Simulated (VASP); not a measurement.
Here is a VASP 6.6.1 calculation.

Contents of INCAR:

```
SYSTEM = CaSi3N2
  ALGO = Normal
  EDIFF = 1E-6
  ENCUT = 600
  GGA = PE
  GGA_COMPAT = .FALSE.
  ISIF = 2
  ISMEAR = 0
  ISPIN = 2
  LASPH = .TRUE.
  LCHARG = .FALSE.
  LORBIT = 11
  LREAL = .FALSE.
  LWAVE = .FALSE.
  MAGMOM = 0 0 0 0 1 1
  NBANDS = 29
  NELM = 200
  PREC = Accurate
  SIGMA = 0.1
```

The input KPOINTS:

```
k-points
0
G
  6 6 4
  0 0 0
```

File POSCAR:

```
CaSi3N2
1.0
    5.2949716805      0.0000000000      0.0000000000
   -2.6474858403      4.5855799876      0.0000000000
    0.0000000000      0.0000000000      5.4173571143
Ca Si N
1 3 2
Direct
    0.0000000000      0.0000000000      0.0000000000
    0.0000000000      0.0000000000      0.5000000000
    0.3333333333      0.6666666667      0.0000000000
    0.3333333333      0.6666666667      0.5000000000
    0.6666666667      0.3333333333      0.1037299088
    0.6666666667      0.3333333333      0.8962700912
```

Potentials or basis: VASP PAW PBE potentials, release 64 (Ca_sv, Si, N).

The run is started by

```bash
$ cat potpaw_PBE.64/Ca_sv/POTCAR potpaw_PBE.64/Si/POTCAR potpaw_PBE.64/N/POTCAR > POTCAR
$ mpirun -np 1 vasp_std > vasp.out
```

Task: What does it give for the band gap on the k mesh?

Result: Zero (filled and empty bands overlap).

Task: Estimate the largest force.

Result: 1.242 eV/Å.

Task: Predict the pressure.

Result: 0.5 GPa.

Forces on the atoms (eV/Å):
```
Ca   0.000  0.000  0.000
Si   0.000  0.000  0.000
Si   0.000  0.000  0.000
Si   0.000  0.000  0.000
N    0.000  0.000  1.242
N    0.000  0.000 -1.242
```

Caveat: the standard files for N, O and F lose accuracy on very short bonds; forces of over 1 eV/Å act on the atoms, so gaps and moduli don't describe the material at rest.

Timing: the PBE single point behind this (6 atoms in its input) needed 5.6 min of wall time on one MPI rank of Intel Xeon (Emerald Rapids). The host was shared, so the time is rough.
